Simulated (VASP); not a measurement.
# BiTe3 (R-3) in VASP: single point with PBE

Aim: the single point of BiTe3 with PBE.

Program: VASP 6.6.1. These are calculated values, not measurements. Logs are shortened: lines on timing, memory, paths and dates and some standing lists are left out, and cuts for length are marked.

### 1 The cell of the first run

It takes space group R-3 (No. 148, trigonal). Conventional cell: a = 7.979 Å, b = 7.979 Å, c = 14.350 Å, α = 90.00°, β = 90.00°, γ = 120.00°. Within 4.0 Å of Bi (site symmetry 3) lie 9 Te at 3.04 to 3.83 Å. Within 4.5 Å of Te (site symmetry 1) lie 4 Bi at 3.04 to 4.45 Å and 10 Te at 3.13 to 4.50 Å.

### 2 Single point, PBE

The input, INCAR:

```
ALGO = Normal
EDIFF = 1E-6
ENCUT = 500
GGA = PE
GGA_COMPAT = False
ISIF = 2
ISMEAR = 0
LASPH = True
LCHARG = False
LREAL = False
LWAVE = False
NBANDS = 43
NELM = 120
PREC = Accurate
SIGMA = 0.2
```

The input, KPOINTS:

```
k-points
0
Gamma
  3 3 3
```

The input, POSCAR:

```
BiTe3
1.0
    3.9893955680      2.3032786051      4.7832048761
   -3.9893955680      2.3032786051      4.7832048761
    0.0000000000     -4.6065572101      4.7832048761
Bi Te
2 6
Direct
    0.8091532752      0.8091532752      0.8091532752
    0.1908467248      0.1908467248      0.1908467248
    0.1444894869      0.3309113528      0.7261709201
    0.3309113528      0.7261709201      0.1444894869
    0.7261709201      0.1444894869      0.3309113528
    0.8555105131      0.6690886472      0.2738290799
    0.6690886472      0.2738290799      0.8555105131
    0.2738290799      0.8555105131      0.6690886472
```

Potentials or basis: VASP PAW PBE potentials, release 64 (Bi_d, Te).

Started as:

```sh
> cat potpaw_PBE.64/Bi_d/POTCAR potpaw_PBE.64/Te/POTCAR > POTCAR
> mpirun -np 1 vasp_std > vasp.out
```

OUTCAR:

```text
EDIFF = 1E-6
   ENCUT = 500
   GGA = PE
   ISIF = 2
   ISMEAR = 0
   LASPH = True
   LREAL = False
   NELM = 120
   PREC = Accurate

 ion  position               nearest neighbor table
   1  0.809  0.809  0.809-   6 3.04   8 3.04   7 3.04   5 3.42   4 3.42   3 3.42
   2  0.191  0.191  0.191-   3 3.04   5 3.04   4 3.04   8 3.42   7 3.42   6 3.42
   3  0.144  0.331  0.726-   2 3.04   7 3.13   8 3.13   1 3.42
   4  0.331  0.726  0.144-   2 3.04   8 3.13   6 3.13   1 3.42
   5  0.726  0.144  0.331-   2 3.04   7 3.13   6 3.13   1 3.42
   6  0.856  0.669  0.274-   1 3.04   4 3.13   5 3.13   2 3.42
   7  0.669  0.274  0.856-   1 3.04   5 3.13   3 3.13   2 3.42
   8  0.274  0.856  0.669-   1 3.04   4 3.13   3 3.13   2 3.42

  LATTYP: Found a trigonal (rhomboedric) cell.
 ALAT       =     6.6407392824
 COS(alpha) =     0.2782092081

  Lattice vectors:

 A1 = (   3.9893955680,   2.3032786051,   4.7832048761)
 A2 = (  -3.9893955680,   2.3032786051,   4.7832048761)
 A3 = (   0.0000000000,  -4.6065572101,   4.7832048761)

Analysis of symmetry for initial positions (statically):
=====================================================================
 Subroutine PRICEL returns:
 Original cell was already a primitive cell.

 Routine SETGRP: Setting up the symmetry group for a
 trigonal (rhombohedral) supercell.

 Subroutine GETGRP returns: Found  6 space group operations
 (whereof  6 operations were pure point group operations)
 out of a pool of 12 trial point group operations.

The static configuration has the point symmetry S_6 .

Analysis of symmetry for dynamics (positions and initial velocities):
=====================================================================
 Subroutine PRICEL returns:
 Original cell was already a primitive cell.

 Routine SETGRP: Setting up the symmetry group for a
 trigonal (rhombohedral) supercell.

 Subroutine GETGRP returns: Found  6 space group operations
 (whereof  6 operations were pure point group operations)
 out of a pool of 12 trial point group operations.

The dynamic configuration has the point symmetry S_6 .

 Subroutine INISYM returns: Found  6 space group operations
 (whereof  6 operations are pure point group operations),
 and found     1 'primitive' translations

[... 89 lines left out ...]
   EDIFFG = 0.1E-04   stopping-criterion for IOM
   NSW    =      0    number of steps for IOM
   IBRION =     -1    ionic relax: 0-MD 1-quasi-New 2-CG
   NFREE  =      0    steps in history (QN), initial steepest desc. (CG)
   ISIF   =      2    stress and relaxation
   ISYM   =      2    0-nonsym 1-usesym 2-fastsym
   POTIM  = 0.5000    time-step for ionic-motion
   TEBEG  =    0.0;   TEEND  =   0.0 temperature during run
   PSTRESS=    0.0 pullay stress
   NELECT =      66.0000    total number of electrons
   NUPDOWN=      -1.0000    fix difference up-down
   EMIN   =  10.00;   EMAX   =-10.00  energy-range for DOS
   EFERMI =   0.00;   METHOD = LEGACY
   ISMEAR =     0;   SIGMA  =   0.20  broadening in eV -4-tet -1-fermi 0-gaus
   EFERMI_NEDOS =   21; number of points for ismear=-14 and -15
   IALGO  =     38    algorithm
   IMIX   =      4    mixing-type and parameters
     AMIX     =   0.40;   BMIX     =  1.00
     AMIX_MAG =   1.60;   BMIX_MAG =  1.00
  volume/ion in A,a.u.               =      32.96       222.45
  Fermi-wavevector in a.u.,A,eV,Ry     =   1.031688  1.949607 14.481759  1.064379
  Thomas-Fermi vector in A             =   2.165848
   LORBIT       =      0    0 simple, 1 ext, 2 COOP (PROOUT), +10 PAW based schemes
   GGA     = PE    functional components
   LHFCALC =     F    Hartree Fock is set to
   AEXX    =    0.0000 exact exchange contribution
   IVDW    =     0    specifies the selected vdW correction
   LEPSILON=     F    determine dielectric tensor
   LRPA    =     F    only Hartree local field effects (RPA)
 non-spin polarized calculation
 Gauss-broadening in eV      SIGMA  =   0.20
  energy-cutoff  :      500.00
  volume of cell :      263.71
 maximum number of plane-waves:      6723
   NGX = 25   NGY = 25   NGZ = 25

 number of electron      66.0000009 magnetization

 Free energy of the ion-electron system (eV)
  ---------------------------------------------------
  ext. energy  EPLUGINS =         0.00000000
  ---------------------------------------------------
  free energy    TOTEN  =       -26.53583871 eV

  energy without entropy =      -26.46133435  energy(sigma->0) =      -26.49858653

 E-fermi :   6.4603     XC(G=0):  -9.4402

 val. band max:        6.3825670014   @ k =   0.0000   0.0000   0.0000
 cond. band min:       6.5788965293   @ k =  -0.3333   0.3333   0.3333
 fundamental gap:      0.1963295280
 Fermi energy:         6.4603089245

 k-point     1 :       0.0000    0.0000    0.0000
  band No.  band energies     occupation
      1     -16.7439      2.00000
      2     -16.7439      2.00000
      3     -16.7420      2.00000
      4     -16.7420      2.00000
      5     -16.7291      2.00000
      6     -16.7291      2.00000
[... 265 lines left out ...]
     42       9.2722      0.00000
     43      10.7391      0.00000

------------------------ aborting loop because EDIFF is reached ----------------------------------------

  FORCE on cell =-STRESS in cart. coord.  units (eV):
  Direction    XX          YY          ZZ          XY          YZ          ZX
  --------------------------------------------------------------------------------------
  -------------------------------------------------------------------------------------
  Total        0.3949262      0.3949262      0.0918016      0.0000005      0.0000000     -0.0000000
  in kB        2.3994001      2.3994001      0.5577466      0.0000027      0.0000000     -0.0000000
  external PRESSURE =       1.7855156 kB  Pullay stress =       0.0000000 kB

 VOLUME and BASIS-vectors are now :
 -----------------------------------------------------------------------------
  energy-cutoff  :      500.00
  volume of cell :      263.71
      direct lattice vectors                 reciprocal lattice vectors
     3.989395568  2.303278605  4.783204876     0.125332269  0.072360619  0.069688283
    -3.989395568  2.303278605  4.783204876    -0.125332269  0.072360619  0.069688283
     0.000000000 -4.606557210  4.783204876     0.000000000 -0.144721239  0.069688283

 POSITION                                       TOTAL-FORCE (eV/Angst)
 -----------------------------------------------------------------------------------
      0.00000      0.00000     11.61104         0.000000     -0.000000     -0.009529
      0.00000      0.00000      2.73858         0.000000      0.000000      0.009529
     -0.74371     -2.25017      5.74736        -0.003848     -0.009550      0.010227
     -1.57685      1.76916      5.74736        -0.006347      0.008107      0.010227
      2.32056      0.48101      5.74736         0.010194      0.001443      0.010227
      0.74371      2.25017      8.60225         0.003848      0.009550     -0.010227
      1.57685     -1.76916      8.60225         0.006347     -0.008107     -0.010227
     -2.32056     -0.48101      8.60225        -0.010194     -0.001443     -0.010227
 -----------------------------------------------------------------------------------
    total drift:                                0.000000     -0.000000      0.000000

  FREE ENERGIE OF THE ION-ELECTRON SYSTEM (eV)
  ---------------------------------------------------
  free  energy   TOTEN  =       -26.5358387146 eV

  energy  without entropy=      -26.4613343461  energy(sigma->0) =      -26.49858653
```

It took 1.9 min on 1 thread of Intel Xeon 8481C, shared host; peak memory 0.34 GiB.

What came out:

* Free energy: -26.5358 eV
* Pressure: 0.2 GPa
* Largest force: 0.015 eV/Å
* Band gap on the k mesh: zero (bands 33 and 34 overlap by 1.12 eV)

Forces on the atoms (eV/Å):
```
Bi   0.000  0.000 -0.010
Bi   0.000  0.000  0.010
Te  -0.004 -0.010  0.010
Te  -0.006  0.008  0.010
Te   0.010  0.001  0.010
Te   0.004  0.010 -0.010
Te   0.006 -0.008 -0.010
Te  -0.010 -0.001 -0.010
```

Levels at points of the mesh, in eV from the Fermi level:
| k point | band 31 | band 32 | band 33 | band 34 | band 35 | band 36 |
| --- | --- | --- | --- | --- | --- | --- |
| (0.00, 0.00, 0.00) | -0.08 | 0.96 | 0.96 | 1.11 | 1.11 | 1.42 |

Caveat: spin-orbit coupling is left out, which moves the levels of the heavy elements.

The gap in the log of VASP goes by the Fermi energy; the results here count the filled bands.